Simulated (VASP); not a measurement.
# Y3Mg (P-6m2) in VASP: notebook

The runs below take Y3Mg through single point, relaxation of volume and atoms at fixed shape, with LDA.

Everything below comes from runs of VASP 6.6.1. Logs are shortened: lines on timing, memory, paths and dates and some standing lists are left out, and cuts for length are marked.

### 1 The cell of the first run

It takes space group P-6m2 (No. 187, hexagonal). The conventional cell has a = 3.425 Å, b = 3.425 Å, c = 11.111 Å, α = 90.00°, β = 90.00°, γ = 120.00°. Within 4.5 Å of Y (site symmetry -6m2) lie 12 Y at 3.43 to 3.44 Å. Within 4.4 Å of Y (site symmetry 3m) lie 3 Mg at 3.38 Å and 9 Y at 3.43 to 3.44 Å. Within 4.4 Å of Mg (site symmetry -6m2) lie 6 Y at 3.38 Å and 6 Mg at 3.43 Å.

### 2 Single point, LDA

The input, INCAR:

```
SYSTEM = Y3Mg
  PREC = Accurate
  ENCUT = 600
  EDIFF = 1E-6
  ISMEAR = -1
  SIGMA = 0.05
  LREAL = .False.
  LASPH = .True.
  NELM = 120
  ALGO = Normal
  ISIF = 2
  LWAVE = .False.
  LCHARG = .False.
  GGA = CA
  NBANDS = 26
  GGA_COMPAT = .False.
```

The input, KPOINTS:

```
regular mesh
0
Gamma
  6 6 2
  0 0 0
```

The input, POSCAR:

```
Y3Mg
1.0
    3.4253318016     -0.0000002796      0.0000000000
   -1.7126656587      2.9664244964      0.0000000000
    0.0000000000      0.0000000000     11.1109017277
Y Mg
3 1
Direct
    0.0000000000      0.0000000000      0.5000000000
    0.3333333333      0.6666666667      0.2468639374
    0.3333333333      0.6666666667      0.7531360626
    0.0000000000      0.0000000000      0.0000000000
```

Potentials or basis: VASP PAW LDA potentials, release 64 (Y_sv, Mg).

On the command line:

```
> cat potpaw_LDA.64/Y_sv/POTCAR potpaw_LDA.64/Mg/POTCAR > POTCAR
> mpirun -np 1 vasp_std > vasp.out
```

OUTCAR:

```text
SYSTEM = Y3Mg
   PREC = Accurate
   ENCUT = 600
   EDIFF = 1E-6
   ISMEAR = -1
   LREAL = .False.
   LASPH = .True.
   NELM = 120
   ISIF = 2
   GGA = CA

 ion  position               nearest neighbor table
   1  0.000  0.000  0.500-   2 3.44   3 3.44   2 3.44   3 3.44   2 3.44   3 3.44
   2  0.333  0.667  0.247-   4 3.38   4 3.38   4 3.38   1 3.44   1 3.44   1 3.44
   3  0.333  0.667  0.753-   4 3.38   4 3.38   4 3.38   1 3.44   1 3.44   1 3.44
   4  0.000  0.000  0.000-   2 3.38   3 3.38   2 3.38   3 3.38   2 3.38   3 3.38

  LATTYP: Found a hexagonal cell.
 ALAT       =     3.4253318016
 C/A-ratio  =     3.2437446564

  Lattice vectors:

 A1 = (   3.4253318016,  -0.0000002796,   0.0000000000)
 A2 = (  -1.7126656587,   2.9664244964,   0.0000000000)
 A3 = (   0.0000000000,   0.0000000000,  11.1109017277)

Analysis of symmetry for initial positions (statically):
=====================================================================
 Subroutine PRICEL returns:
 Original cell was already a primitive cell.

 Routine SETGRP: Setting up the symmetry group for a
 hexagonal supercell.

 Subroutine GETGRP returns: Found 12 space group operations
 (whereof 12 operations were pure point group operations)
 out of a pool of 24 trial point group operations.

The static configuration has the point symmetry D_3h.

Analysis of symmetry for dynamics (positions and initial velocities):
=====================================================================
 Subroutine PRICEL returns:
 Original cell was already a primitive cell.

 Routine SETGRP: Setting up the symmetry group for a
 hexagonal supercell.

 Subroutine GETGRP returns: Found 12 space group operations
 (whereof 12 operations were pure point group operations)
 out of a pool of 24 trial point group operations.

The dynamic configuration has the point symmetry D_3h.

 Subroutine INISYM returns: Found 12 space group operations
 (whereof 12 operations are pure point group operations),
 and found     1 'primitive' translations

----------------------------------------------------------------------------------------

                                     Primitive cell

  volume of cell :     112.8977

  direct lattice vectors                    reciprocal lattice vectors
     3.425331802 -0.000000280  0.000000000     0.291942534  0.168553069  0.000000000
    -1.712665659  2.966424496  0.000000000     0.000000028  0.337106186  0.000000000
     0.000000000  0.000000000 11.110901728     0.000000000  0.000000000  0.090001696

  length of vectors
     3.425331802  3.425331802 11.110901728     0.337106186  0.337106186  0.090001696

  position of ions in fractional coordinates (direct lattice)
     0.000000000  0.000000000  0.500000000
     0.333333333  0.666666667  0.246863937
     0.333333333  0.666666667  0.753136063
     0.000000000  0.000000000  0.000000000

  ion indices of the primitive-cell ions
   primitive index   ion index
                 1           1
                 2           2
                 3           3
                 4           4

----------------------------------------------------------------------------------------

 KPOINTS: regular mesh

Automatic generation of k-mesh.
 Grid dimensions read from file:
 generate k-points for:    6    6    2

 Generating k-lattice:

  Cartesian coordinates                     Fractional coordinates (reciprocal lattice)
     0.048657089  0.028092178  0.000000000     0.166666667 -0.000000000  0.000000000
     0.000000005  0.056184364  0.000000000     0.000000000  0.166666667  0.000000000
     0.000000000  0.000000000  0.045000848     0.000000000  0.000000000  0.500000000

  Length of vectors
     0.056184364  0.056184364  0.045000848

  Shift w.r.t. Gamma in fractional coordinates (k-lattice)
     0.000000000  0.000000000  0.000000000

 Subroutine IBZKPT returns following result:
 ===========================================

 Found     14 irreducible k-points:

 Following reciprocal coordinates:
            Coordinates               Weight
  0.000000  0.000000  0.000000      1.000000
  0.166667  0.000000  0.000000      6.000000
  0.333333  0.000000  0.000000      6.000000
  0.500000  0.000000  0.000000      3.000000
  0.166667  0.166667  0.000000      6.000000
  0.333333  0.166667  0.000000     12.000000
  0.333333  0.333333  0.000000      2.000000
  0.000000  0.000000  0.500000      1.000000
  0.166667  0.000000  0.500000      6.000000
  0.333333  0.000000  0.500000      6.000000
  0.500000  0.000000  0.500000      3.000000
  0.166667  0.166667  0.500000      6.000000
  0.333333  0.166667  0.500000     12.000000
  0.333333  0.333333  0.500000      2.000000
   k-points           NKPTS =     14   k-points in BZ     NKDIM =     14   number of bands    NBANDS=     26
   number of dos      NEDOS =    301   number of ions     NIONS =      4
   total plane-waves  NPLWV =  70560
   dimension x,y,z NGX =    28 NGY =   28 NGZ =   90
   dimension x,y,z NGXF=    56 NGYF=   56 NGZF=  180
   ions per type =               3   1
   NGX,Y,Z   is equivalent  to a cutoff of  13.59, 13.59, 13.47 a.u.
   NGXF,Y,Z  is equivalent  to a cutoff of  27.18, 27.18, 26.93 a.u.
 SYSTEM =  Y3Mg
   PREC   = accura    normal or accurate (medium, high low for compatibility)
   ISTART =      0    job   : 0-new  1-cont  2-samecut
   ICHARG =      2    charge: 1-file 2-atom 10-const
   ISPIN  =      1    spin polarized calculation?
   LNONCOLLINEAR =      F non collinear calculations
   LSORBIT =      F    spin-orbit coupling
   LASPH  =      T    aspherical Exc in radial PAW
   ENCUT  =  600.0 eV  44.10 Ry    6.64 a.u.   6.84  6.84 22.19*2*pi/ulx,y,z
   NELM   =    120;   NELMIN=  2; NELMDL= -5     # of ELM steps
   EDIFF  = 0.1E-05   stopping-criterion for ELM
   LREAL  =      F    real-space projection
   EDIFFG = 0.1E-04   stopping-criterion for IOM
   NSW    =      0    number of steps for IOM
   IBRION =     -1    ionic relax: 0-MD 1-quasi-New 2-CG
   NFREE  =      0    steps in history (QN), initial steepest desc. (CG)
   ISIF   =      2    stress and relaxation
   ISYM   =      2    0-nonsym 1-usesym 2-fastsym
   POTIM  = 0.5000    time-step for ionic-motion
   TEBEG  =    0.0;   TEEND  =   0.0 temperature during run
   PSTRESS=    0.0 pullay stress
   NELECT =      35.0000    total number of electrons
   NUPDOWN=      -1.0000    fix difference up-down
   EMIN   =  10.00;   EMAX   =-10.00  energy-range for DOS
   EFERMI =   0.00;   METHOD = LEGACY
   ISMEAR =    -1;   SIGMA  =   0.05  broadening in eV -4-tet -1-fermi 0-gaus
   EFERMI_NEDOS =   21; number of points for ismear=-14 and -15
   IALGO  =     38    algorithm
   IMIX   =      4    mixing-type and parameters
     AMIX     =   0.40;   BMIX     =  1.00
     AMIX_MAG =   1.60;   BMIX_MAG =  1.00
  volume/ion in A,a.u.               =      28.22       190.47
  Fermi-wavevector in a.u.,A,eV,Ry     =   1.107990  2.093797 16.703076  1.227641
  Thomas-Fermi vector in A             =   2.244511
   LORBIT       =      0    0 simple, 1 ext, 2 COOP (PROOUT), +10 PAW based schemes
   GGA     = CA    functional components
   LHFCALC =     F    Hartree Fock is set to
   AEXX    =    0.0000 exact exchange contribution
   IVDW    =     0    specifies the selected vdW correction
   LEPSILON=     F    determine dielectric tensor
   LRPA    =     F    only Hartree local field effects (RPA)
 non-spin polarized calculation
  energy-cutoff  :      600.00
  volume of cell :      112.90
 maximum number of plane-waves:      3807
 NGX is ok and might be reduce to    28

 number of electron      35.0000000 magnetization

 Free energy of the ion-electron system (eV)
  ---------------------------------------------------
  ext. energy  EPLUGINS =         0.00000000
  ---------------------------------------------------
  free energy    TOTEN  =       -22.58116601 eV

  energy without entropy =      -22.54319168  energy(sigma->0) =      -22.56217884

 E-fermi :   3.0838     XC(G=0):  -9.7153

 val. band max:        3.0699683946   @ k =   0.0000   0.0000   0.5000
 cond. band min:       3.1211449225   @ k =   0.3333   0.3333   0.0000
 fundamental gap:      0.0511765279
 Fermi energy:         3.0837851567

 k-point     1 :       0.0000    0.0000    0.0000
  band No.  band energies     occupation
      1     -39.1761      2.00000
      2     -39.1701      2.00000
      3     -38.9085      2.00000
      4     -19.5491      2.00000
      5     -19.3515      2.00000
      6     -18.9674      2.00000
[... 18 lines left out ...]
     25       5.3551      0.00000
     26       6.8024      0.00000

 k-point     2 :       0.1667    0.0000    0.0000
  band No.  band energies     occupation
      1     -39.1553      2.00000
      2     -39.1506      2.00000
      3     -38.8901      2.00000
      4     -19.4964      2.00000
      5     -19.3412      2.00000
      6     -19.1534      2.00000
[... 18 lines left out ...]
     25       5.9241      0.00000
     26       6.2637      0.00000

 k-point     3 :       0.3333    0.0000    0.0000
  band No.  band energies     occupation
      1     -39.1132      2.00000
      2     -39.1111      2.00000
      3     -38.8530      2.00000
      4     -19.5281      2.00000
      5     -19.4883      2.00000
      6     -19.3907      2.00000
[... 18 lines left out ...]
     25       6.2030      0.00000
     26       7.1742      0.00000

 k-point     4 :       0.5000    0.0000    0.0000
  band No.  band energies     occupation
      1     -39.0920      2.00000
      2     -39.0913      2.00000
      3     -38.8343      2.00000
      4     -19.6761      2.00000
      5     -19.6506      2.00000
      6     -19.4931      2.00000
[... 18 lines left out ...]
     25       6.1082      0.00000
     26       7.4625      0.00000
[... 206 lines left out ...]
      1     -39.1237      2.00000
      2     -39.1211      2.00000
      3     -38.8623      2.00000
      4     -19.4523      2.00000
      5     -19.3658      2.00000
      6     -19.3541      2.00000
[... 18 lines left out ...]
     25       5.9580      0.00000
     26       6.6588      0.00000

 k-point    13 :       0.3333    0.1667    0.5000
  band No.  band energies     occupation
      1     -39.0920      2.00000
      2     -39.0913      2.00000
      3     -38.8343      2.00000
      4     -19.5923      2.00000
      5     -19.5639      2.00000
      6     -19.4330      2.00000
[... 18 lines left out ...]
     25       6.3405      0.00000
     26       6.4466      0.00000

 k-point    14 :       0.3333    0.3333    0.5000
  band No.  band energies     occupation
      1     -39.0814      2.00000
      2     -39.0814      2.00000
      3     -38.8250      2.00000
      4     -19.4945      2.00000
      5     -19.4638      2.00000
      6     -19.4376      2.00000
[... 18 lines left out ...]
     25       5.8896      0.00000
     26       6.4353      0.00000

------------------------ aborting loop because EDIFF is reached ----------------------------------------

  FORCE on cell =-STRESS in cart. coord.  units (eV):
  Direction    XX          YY          ZZ          XY          YZ          ZX
  --------------------------------------------------------------------------------------
  -------------------------------------------------------------------------------------
  Total        0.0962067      0.0962067     -0.6789513     -0.0000000     -0.0000000      0.0000000
  in kB        1.3653074      1.3653074     -9.6352715     -0.0000000     -0.0000000      0.0000000
  external PRESSURE =      -2.3015522 kB  Pullay stress =       0.0000000 kB

 VOLUME and BASIS-vectors are now :
 -----------------------------------------------------------------------------
  energy-cutoff  :      600.00
  volume of cell :      112.90
      direct lattice vectors                 reciprocal lattice vectors
     3.425331802 -0.000000280  0.000000000     0.291942534  0.168553069  0.000000000
    -1.712665659  2.966424496  0.000000000     0.000000028  0.337106186  0.000000000
     0.000000000  0.000000000 11.110901728     0.000000000  0.000000000  0.090001696

 POSITION                                       TOTAL-FORCE (eV/Angst)
 -----------------------------------------------------------------------------------
      0.00000      0.00000      5.55545         0.000000     -0.000000      0.000000
      0.00000      1.97762      2.74288        -0.000000      0.000000     -0.011854
      0.00000      1.97762      8.36802        -0.000000      0.000000      0.011854
      0.00000      0.00000      0.00000         0.000000     -0.000000      0.000000
 -----------------------------------------------------------------------------------
    total drift:                                0.000000     -0.000000     -0.000000

  FREE ENERGIE OF THE ION-ELECTRON SYSTEM (eV)
  ---------------------------------------------------
  free  energy   TOTEN  =       -22.5811660055 eV

  energy  without entropy=      -22.5431916811  energy(sigma->0) =      -22.56217884
```

Wall time 66 s (1 thread of Intel Xeon (Emerald Rapids), shared host); peak memory 0.24 GiB.

What came out:

| Quantity | Value |
| --- | --- |
| Free energy | -22.5812 eV |
| Pressure | -0.2 GPa |
| Largest force | 0.012 eV/Å |
| Band gap on the k mesh | zero (an odd number of electrons rules out a gap without spin polarisation) |

Forces in eV/Å, atoms in the order of the input:
```
Y    0.000  0.000  0.000
Y    0.000  0.000 -0.012
Y    0.000  0.000  0.012
Mg   0.000  0.000  0.000
```

Stress tensor (GPa, compression positive):
```
 0.14  0.00  0.00
 0.00  0.14  0.00
 0.00  0.00 -0.96
```

Levels at points of the mesh, in eV from the Fermi level:
```csv
k point,band 15,band 16,band 17,band 18,band 19,band 20
"(0.00, 0.00, 0.00)",-3.65,-1.98,0.19,0.90,1.38,1.87
"(0.50, 0.00, 0.00)",-1.77,-1.22,-0.66,-0.47,0.16,0.46
"(0.00, 0.00, 0.50)",-2.56,-2.36,-0.01,0.89,1.45,1.88
"(0.50, 0.00, 0.50)",-1.61,-1.47,-0.45,-0.45,-0.26,0.80
```

### 3 Relaxation of volume and atoms at fixed shape, LDA

This run uses another cell than the first one, of 31.06 Å³/atom.

The input, INCAR:

```
SYSTEM = Y3Mg
PREC = Accurate
ENCUT = 600
EDIFF = 1E-7
ISMEAR = -1
SIGMA = 0.05
LREAL = .FALSE.
LASPH = .TRUE.
NELM = 120
ALGO = Normal
ISIF = 8
LWAVE = .FALSE.
LCHARG = .FALSE.
IBRION = 2
NSW = 60
EDIFFG = -0.03
GGA_COMPAT = .FALSE.
NELMIN = 4
```

The input, KPOINTS:

```
regular mesh
0
G
  6 6 2
  0 0 0
```

The input, POSCAR:

```
Y3Mg
1.0
    3.5364310000      0.0000000000      0.0000000000
   -1.7682150000      3.0626390000      0.0000000000
    0.0000000000      0.0000000000     11.4712790000
Y Mg
3 1
Direct
    0.0000000000      0.0000000000      0.5000000000
    0.3333333333      0.6666666667      0.2489490000
    0.3333333333      0.6666666667      0.7510510000
    0.0000000000      0.0000000000      0.0000000000
```

Potentials or basis: VASP PAW LDA potentials, release 64 (Y_sv, Mg).

On the command line:

```
> cat potpaw_LDA.64/Y_sv/POTCAR potpaw_LDA.64/Mg/POTCAR > POTCAR
> mpirun -np 1 vasp_std > vasp.out
```

Run time: 3.8 min. Hardware: 1 thread of Intel Xeon (Emerald Rapids), shared host; peak memory 0.26 GiB.

The run converged. Its results:

* Free energy: -22.5819 eV
* Relaxed volume: 28.07 Å³/atom
* Relaxed cell: a = 3.419 Å, b = 3.419 Å, c = 11.091 Å, α = 90.00°, β = 90.00°, γ = 120.00°
* Space group after relaxing (to 0.1 Å): P-6m2 (No. 187)
* Energy gained by relaxing: 36.2 meV/atom
* Ionic steps: 5
* Pressure after relaxing: 0.0 GPa
* Largest force after relaxing: 0.028 eV/Å
* Band gap on the k mesh: zero (an odd number of electrons rules out a gap without spin polarisation)

Forces on the atoms (eV/Å):
```
Y    0.000  0.000  0.000
Y    0.000  0.000 -0.028
Y    0.000  0.000  0.028
Mg   0.000  0.000  0.000
```

Stress tensor (GPa, compression positive):
```
 0.36  0.00  0.00
 0.00  0.36  0.00
 0.00  0.00 -0.71
```

The path:
```
step  energy change (eV)  largest force (eV/Å)  pressure (GPa)  volume (Å³)
   1              0.0000                0.0058           -3.60       124.24
   2             -0.1422                0.1047            0.12       112.12
   3             -0.1423                0.1018            0.00       112.44
   4             -0.1432                0.0832            0.00       112.40
   5             -0.1448                0.0283            0.00       112.29
```

Final structure:
```yaml
crystal:
  lattice:
    - [3.41915, 0.00000, 0.00000]
    - [-1.70957, 2.96107, 0.00000]
    - [0.00000, 0.00000, 11.09084]
  atoms:
    - { symbol: Y, position: [0.00000, 0.00000, 0.50000] }
    - { symbol: Y, position: [0.33333, 0.66667, 0.24716] }
    - { symbol: Y, position: [0.33333, 0.66667, 0.75284] }
    - { symbol: Mg, position: [0.00000, 0.00000, 0.00000] }
```

Levels at points of the mesh, in eV from the Fermi level:
```
           k point  band 15  band 16  band 17  band 18  band 19  band 20
(0.00, 0.00, 0.00)    -3.65    -1.99     0.18     0.92     1.39     1.88
(0.50, 0.00, 0.00)    -1.78    -1.23    -0.66    -0.47     0.16     0.47
(0.00, 0.00, 0.50)    -2.57    -2.36    -0.02     0.91     1.46     1.88
(0.50, 0.00, 0.50)    -1.61    -1.48    -0.46    -0.45    -0.26     0.82
```

The gap in the log of VASP goes by the Fermi energy; the results here count the filled bands.